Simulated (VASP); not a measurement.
WSO: single point with LDA

The system is WSO, a slab with vacuum.

```xyz
3
Lattice="2.9921 0.0000 0.0000 -1.4960 2.5912 0.0000 0.0000 0.0000 30.2124" Properties=species:S:1:pos:R:3 pbc="T T T"
W     0.0000    1.7275    9.1565
O     1.4960    0.8637   10.3105
S     1.4960    0.8637    7.5330
```

```
Program             : VASP 6.6.1
Task                : single point
Functional          : LDA
Potentials or basis : VASP PAW LDA potentials, release 64 (W_sv, O, S)
Cutoff              : 520 eV
k mesh              : 12 × 12 × 1
Occupations         : gaussian, width 0.01 eV
Spin                : no spin polarisation
```

```
Largest force          : 0.326 eV/Å
Band gap on the k mesh : 1.51 eV (least direct gap 2.33 eV)
```

Forces on the atoms (eV/Å):
```
W    0.000  0.000  0.071
O    0.000  0.000 -0.326
S    0.000  0.000  0.255
```

Levels at points of the mesh, in eV from the valence-band top:
```tsv
k point	band 10	band 11	band 12	band 13	band 14	band 15	band 16	band 17
(0.00, 0.00, 0.00)	-3.55	-2.29	-2.29	0.00	2.33	2.33	2.89	2.89
(0.50, 0.00, 0.00)	-5.25	-3.01	-2.35	-1.36	2.48	2.98	3.55	4.66
```

Run time: 5 min on 1 thread of Intel Xeon 8259CL, with other jobs on the host, peak memory 0.35 GiB.

Caveat: spin-orbit coupling is left out, which moves the levels of the heavy elements.
